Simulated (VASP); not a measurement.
# ZnS (rocksalt type) (Fm-3m) in VASP: single point with LDA

Aim: the single point of ZnS (rocksalt type) with LDA.

Program: VASP 6.6.1. These are calculated values, not measurements. Logs are shortened: lines on timing, memory, paths and dates and some standing lists are left out, and cuts for length are marked.

## Step 1: The cell of the first run

Symmetry: Fm-3m, No. 225, cubic system. Conventional cell: a = 4.069 Å, b = 4.069 Å, c = 4.069 Å, α = 90.00°, β = 90.00°, γ = 90.00°. Zn (site symmetry m-3m) has 6 S at 2.03 Å within 2.7 Å. Within 2.7 Å of S (site symmetry m-3m) lie 6 Zn at 2.03 Å.

## Step 2: Single point, LDA (8.42 Å³/atom)

Contents of POSCAR:

```
ZnS
1.0
    0.0000000000      2.0345793067      2.0345793067
    2.0345793067      0.0000000000      2.0345793067
    2.0345793067      2.0345793067      0.0000000000
Zn S
1 1
Direct
    0.0000000000      0.0000000000      0.0000000000
    0.5000000000      0.5000000000      0.5000000000
```

Contents of INCAR.step1:

```
SYSTEM = ZnS
  ALGO = Normal
  EDIFF = 1E-6
  ENCUT = 400
  GGA = CA
  GGA_COMPAT = .FALSE.
  ISIF = 2
  ISMEAR = -1
  LASPH = .TRUE.
  LCHARG = .TRUE.
  LORBIT = 11
  LREAL = .FALSE.
  LWAVE = .FALSE.
  NBANDS = 16
  NEDOS = 2001
  NELM = 120
  PREC = Accurate
  SIGMA = 0.08
```

Contents of KPOINTS.step1:

```
k-points
0
G
  16 16 16
  0 0 0
```

Contents of INCAR.step2:

```
SYSTEM = ZnS
  ALGO = Normal
  EDIFF = 1E-6
  ENCUT = 400
  GGA = CA
  GGA_COMPAT = .FALSE.
  ICHARG = 11
  ISIF = 2
  ISMEAR = -5
  LASPH = .TRUE.
  LCHARG = .FALSE.
  LORBIT = 10
  LREAL = .FALSE.
  LWAVE = .FALSE.
  NBANDS = 16
  NEDOS = 1001
  NELM = 120
  PREC = Accurate
  SIGMA = 0.08
```

Contents of KPOINTS.step2:

```
k-points
0
G
  24 24 24
  0 0 0
```

Potentials or basis: VASP PAW LDA potentials, release 64 (Zn, S).

Run with:

```console
cat potpaw_LDA.64/Zn/POTCAR potpaw_LDA.64/S/POTCAR > POTCAR
cp INCAR.step1 INCAR
cp KPOINTS.step1 KPOINTS
mpirun -np 1 vasp_std > vasp.out
cp INCAR.step2 INCAR
cp KPOINTS.step2 KPOINTS
mpirun -np 1 vasp_std > vasp.out
```

OUTCAR:

```text
SYSTEM = ZnS
   EDIFF = 1E-6
   ENCUT = 400
   GGA = CA
   ICHARG = 11
   ISIF = 2
   ISMEAR = -5
   LASPH = .TRUE.
   LORBIT = 10
   LREAL = .FALSE.
   NELM = 120
   PREC = Accurate

 ion  position               nearest neighbor table
   1  0.000  0.000  0.000-   2 2.03   2 2.03   2 2.03   2 2.03   2 2.03   2 2.03
   2  0.500  0.500  0.500-   1 2.03   1 2.03   1 2.03   1 2.03   1 2.03   1 2.03

  LATTYP: Found a face centered cubic cell.
 ALAT       =     4.0691586134

  Lattice vectors:

 A1 = (   0.0000000000,   2.0345793067,   2.0345793067)
 A2 = (   2.0345793067,   0.0000000000,   2.0345793067)
 A3 = (   2.0345793067,   2.0345793067,   0.0000000000)

Analysis of symmetry for initial positions (statically):
=====================================================================
 Subroutine PRICEL returns:
 Original cell was already a primitive cell.

 Routine SETGRP: Setting up the symmetry group for a
 face centered cubic supercell.

 Subroutine GETGRP returns: Found 48 space group operations
 (whereof 48 operations were pure point group operations)
 out of a pool of 48 trial point group operations.

The static configuration has the point symmetry O_h .

Analysis of symmetry for dynamics (positions and initial velocities):
=====================================================================
 Subroutine PRICEL returns:
 Original cell was already a primitive cell.

 Routine SETGRP: Setting up the symmetry group for a
 face centered cubic supercell.

 Subroutine GETGRP returns: Found 48 space group operations
 (whereof 48 operations were pure point group operations)
 out of a pool of 48 trial point group operations.

The dynamic configuration has the point symmetry O_h .

 Subroutine INISYM returns: Found 48 space group operations
 (whereof 48 operations are pure point group operations),
 and found     1 'primitive' translations

----------------------------------------------------------------------------------------

                                     Primitive cell

  volume of cell :      16.8443

  direct lattice vectors                    reciprocal lattice vectors
     0.000000000  2.034579307  2.034579307    -0.245751050  0.245751050  0.245751050
     2.034579307  0.000000000  2.034579307     0.245751050 -0.245751050  0.245751050
     2.034579307  2.034579307  0.000000000     0.245751050  0.245751050 -0.245751050

  length of vectors
     2.877329649  2.877329649  2.877329649     0.425653304  0.425653304  0.425653304

  position of ions in fractional coordinates (direct lattice)
     0.000000000  0.000000000  0.000000000
     0.500000000  0.500000000  0.500000000

  ion indices of the primitive-cell ions
   primitive index   ion index
                 1           1
                 2           2

----------------------------------------------------------------------------------------

 KPOINTS: k-points

Automatic generation of k-mesh.
 Grid dimensions read from file:
 generate k-points for:   24   24   24

 Generating k-lattice:

  Cartesian coordinates                     Fractional coordinates (reciprocal lattice)
    -0.010239627  0.010239627  0.010239627     0.041666667  0.000000000  0.000000000
     0.010239627 -0.010239627  0.010239627     0.000000000  0.041666667  0.000000000
     0.010239627  0.010239627 -0.010239627     0.000000000  0.000000000  0.041666667

  Length of vectors
     0.017735554  0.017735554  0.017735554

  Shift w.r.t. Gamma in fractional coordinates (k-lattice)
     0.000000000  0.000000000  0.000000000

 TETIRR: Found   1864 inequivalent tetrahedra from    82944

 Subroutine IBZKPT returns following result:
 ===========================================

 Found    413 irreducible k-points:

 Following reciprocal coordinates:
            Coordinates               Weight
  0.000000  0.000000  0.000000      1.000000
  0.041667  0.000000  0.000000      8.000000
  0.083333  0.000000  0.000000      8.000000
  0.125000  0.000000  0.000000      8.000000
  0.166667  0.000000  0.000000      8.000000
  0.208333  0.000000  0.000000      8.000000
[... 16 lines left out ...]
  0.416667  0.041667  0.000000     24.000000
  0.458333  0.041667  0.000000     24.000000
 [... further k-points ...]
   k-points           NKPTS =    413   k-points in BZ     NKDIM =    413   number of bands    NBANDS=     16
   number of dos      NEDOS =   1001   number of ions     NIONS =      2
   total plane-waves  NPLWV =   8000
   dimension x,y,z NGX =    20 NGY =   20 NGZ =   20
   dimension x,y,z NGXF=    40 NGYF=   40 NGZF=   40
   ions per type =               1   1
   NGX,Y,Z   is equivalent  to a cutoff of  11.56, 11.56, 11.56 a.u.
   NGXF,Y,Z  is equivalent  to a cutoff of  23.11, 23.11, 23.11 a.u.
 SYSTEM =  ZnS
   PREC   = accura    normal or accurate (medium, high low for compatibility)
   ISTART =      0    job   : 0-new  1-cont  2-samecut
   ICHARG =     11    charge: 1-file 2-atom 10-const
   ISPIN  =      1    spin polarized calculation?
   LNONCOLLINEAR =      F non collinear calculations
   LSORBIT =      F    spin-orbit coupling
   LASPH  =      T    aspherical Exc in radial PAW
   ENCUT  =  400.0 eV  29.40 Ry    5.42 a.u.   4.69  4.69  4.69*2*pi/ulx,y,z
   NELM   =    120;   NELMIN=  2; NELMDL=  0     # of ELM steps
   EDIFF  = 0.1E-05   stopping-criterion for ELM
   LREAL  =      F    real-space projection
   EDIFFG = 0.1E-04   stopping-criterion for IOM
   NSW    =      0    number of steps for IOM
   IBRION =     -1    ionic relax: 0-MD 1-quasi-New 2-CG
   NFREE  =      0    steps in history (QN), initial steepest desc. (CG)
   ISIF   =      2    stress and relaxation
   ISYM   =      2    0-nonsym 1-usesym 2-fastsym
   POTIM  = 0.5000    time-step for ionic-motion
   TEBEG  =    0.0;   TEEND  =   0.0 temperature during run
   PSTRESS=    0.0 pullay stress
   NELECT =      18.0000    total number of electrons
   NUPDOWN=      -1.0000    fix difference up-down
   EMIN   =  10.00;   EMAX   =-10.00  energy-range for DOS
   EFERMI =   0.00;   METHOD = LEGACY
   ISMEAR =    -5;   SIGMA  =   0.08  broadening in eV -4-tet -1-fermi 0-gaus
   EFERMI_NEDOS =   21; number of points for ismear=-14 and -15
   IALGO  =     38    algorithm
   IMIX   =      4    mixing-type and parameters
     AMIX     =   0.40;   BMIX     =  1.00
     AMIX_MAG =   1.60;   BMIX_MAG =  1.00
  volume/ion in A,a.u.               =       8.42        56.84
  Fermi-wavevector in a.u.,A,eV,Ry     =   1.673713  3.162859 38.114217  2.801316
  Thomas-Fermi vector in A             =   2.758636
   LORBIT       =     10    0 simple, 1 ext, 2 COOP (PROOUT), +10 PAW based schemes
   GGA     = CA    functional components
   LHFCALC =     F    Hartree Fock is set to
   AEXX    =    0.0000 exact exchange contribution
   IVDW    =     0    specifies the selected vdW correction
   LEPSILON=     F    determine dielectric tensor
   LRPA    =     F    only Hartree local field effects (RPA)
 non-spin polarized calculation
 Fermi weights with tetrahedron method with Bloechl corrections
  energy-cutoff  :      400.00
  volume of cell :       16.84
 maximum number of plane-waves:       331

 number of electron      18.0000015 magnetization

 Free energy of the ion-electron system (eV)
  ---------------------------------------------------
  ext. energy  EPLUGINS =         0.00000000
  ---------------------------------------------------
  free energy    TOTEN  =        -1.46469307 eV

  energy without entropy =       -1.46469307  energy(sigma->0) =       -1.46469307

 E-fermi :  14.1482     XC(G=0): -14.7597

 val. band max:       14.2483038175   @ k =   0.5000   0.0000   0.0000
 cond. band min:      14.1146206664   @ k =   0.5000   0.4167   0.0000
 fundamental gap:     -0.1336831511
 Fermi energy:        14.1482066628

 k-point     1 :       0.0000    0.0000    0.0000
  band No.  band energies     occupation
      1      -7.9403      2.00000
      2       3.5788      2.00000
      3       3.5788      2.00000
      4       3.5788      2.00000
      5       3.5789      2.00000
      6       3.5789      2.00000
[... 8 lines left out ...]
     15      27.7338      0.00000
     16      27.7338      0.00000

 k-point     2 :       0.0417    0.0000    0.0000
  band No.  band energies     occupation
      1      -7.8966      2.00000
      2       3.5562      2.00000
      3       3.5562      2.00000
      4       3.5614      2.00000
      5       3.5924      2.00000
      6       3.5924      2.00000
[... 8 lines left out ...]
     15      27.1823      0.00000
     16      27.1823      0.00000

 k-point     3 :       0.0833    0.0000    0.0000
  band No.  band energies     occupation
      1      -7.7657      2.00000
      2       3.4900      2.00000
      3       3.4900      2.00000
      4       3.5070      2.00000
      5       3.6318      2.00000
      6       3.6318      2.00000
[... 8 lines left out ...]
     15      26.2270      0.00000
     16      26.8528      0.00000

 k-point     4 :       0.1250    0.0000    0.0000
  band No.  band energies     occupation
      1      -7.5487      2.00000
      2       3.3872      2.00000
      3       3.3872      2.00000
      4       3.4107      2.00000
      5       3.6952      2.00000
      6       3.6952      2.00000
[... 8 lines left out ...]
     15      25.3893      0.00000
     16      27.7347      0.00000

 k-point     5 :       0.1667    0.0000    0.0000
  band No.  band energies     occupation
      1      -7.2475      2.00000
      2       3.2576      2.00000
      3       3.2576      2.00000
      4       3.2628      2.00000
      5       3.7789      2.00000
      6       3.7789      2.00000
[... 8 lines left out ...]
     15      25.6763      0.00000
     16      28.1894      0.00000

 k-point     6 :       0.2083    0.0000    0.0000
  band No.  band energies     occupation
      1      -6.8649      2.00000
      2       3.0463      2.00000
      3       3.1125      2.00000
      4       3.1125      2.00000
      5       3.8783      2.00000
      6       3.8783      2.00000
[... 8 lines left out ...]
     15      26.6287      0.00000
     16      28.2451      0.00000
[... 267 lines left out ...]
 k-point    21 :       0.3333    0.0417    0.0000
  band No.  band energies     occupation
      1      -5.4538      2.00000
      2       1.9335      2.00000
      3       2.6924      2.00000
      4       2.7825      2.00000
      5       4.1384      2.00000
      6       4.2091      2.00000
[... 8 lines left out ...]
     15      28.0694      0.00000
     16      29.9043      0.00000

 k-point    22 :       0.3750    0.0417    0.0000
  band No.  band energies     occupation
      1      -4.8333      2.00000
      2       1.3082      2.00000
      3       2.5819      2.00000
      4       2.6601      2.00000
      5       4.2410      2.00000
      6       4.3028      2.00000
[... 8 lines left out ...]
     15      28.2390      0.00000
     16      31.0356      0.00000

 k-point    23 :       0.4167    0.0417    0.0000
  band No.  band energies     occupation
      1      -4.1919      2.00000
      2       0.6167      2.00000
      3       2.4996      2.00000
      4       2.5614      2.00000
      5       4.3284      2.00000
      6       4.3755      2.00000
[... 8 lines left out ...]
     15      28.9748      0.00000
     16      32.1232      0.00000

 k-point    24 :       0.4583    0.0417    0.0000
  band No.  band energies     occupation
      1      -3.5971      2.00000
      2      -0.0351      2.00000
      3       2.4485      2.00000
      4       2.4911      2.00000
      5       4.3938      2.00000
      6       4.4213      2.00000
[... 8 lines left out ...]
     15      29.4959      0.00000
     16      33.0451      0.00000

 [... further k-points ...]

------------------------ aborting loop because EDIFF is reached ----------------------------------------

  FORCE on cell =-STRESS in cart. coord.  units (eV):
  Direction    XX          YY          ZZ          XY          YZ          ZX
  --------------------------------------------------------------------------------------
  -------------------------------------------------------------------------------------
  Total       25.9697398     25.9697398     25.9697398      0.0000000      0.0000000     -0.0000000
  in kB     2470.1556296   2470.1556296   2470.1556296      0.0000000      0.0000000     -0.0000000
  external PRESSURE =    2470.1556296 kB  Pullay stress =       0.0000000 kB

 VOLUME and BASIS-vectors are now :
 -----------------------------------------------------------------------------
  energy-cutoff  :      400.00
  volume of cell :       16.84
      direct lattice vectors                 reciprocal lattice vectors
     0.000000000  2.034579307  2.034579307    -0.245751050  0.245751050  0.245751050
     2.034579307  0.000000000  2.034579307     0.245751050 -0.245751050  0.245751050
     2.034579307  2.034579307  0.000000000     0.245751050  0.245751050 -0.245751050

 POSITION                                       TOTAL-FORCE (eV/Angst)
 -----------------------------------------------------------------------------------
      0.00000      0.00000      0.00000        -0.000000      0.000000     -0.000000
      2.03458      2.03458      2.03458         0.000000     -0.000000      0.000000
 -----------------------------------------------------------------------------------
    total drift:                                0.000000     -0.000000     -0.000000

  FREE ENERGIE OF THE ION-ELECTRON SYSTEM (eV)
  ---------------------------------------------------
  free  energy   TOTEN  =        -1.4646930684 eV

  energy  without entropy=       -1.4646930684  energy(sigma->0) =       -1.46469307

 total charge

# of ion       s       p       d       tot
------------------------------------------
    1        0.781   1.219  10.131  12.131
    2        1.358   2.851   0.000   4.209
--------------------------------------------------
tot          2.139   4.070  10.131  16.340
```

Run time: 1.8 min. Hardware: 1 thread of Intel Xeon 8259CL, shared host; peak memory 0.19 GiB.

What came out:

```yaml
Valence_electrons_inside_the_program's_atomic_spheres: Zn 12.13; S 4.21
```
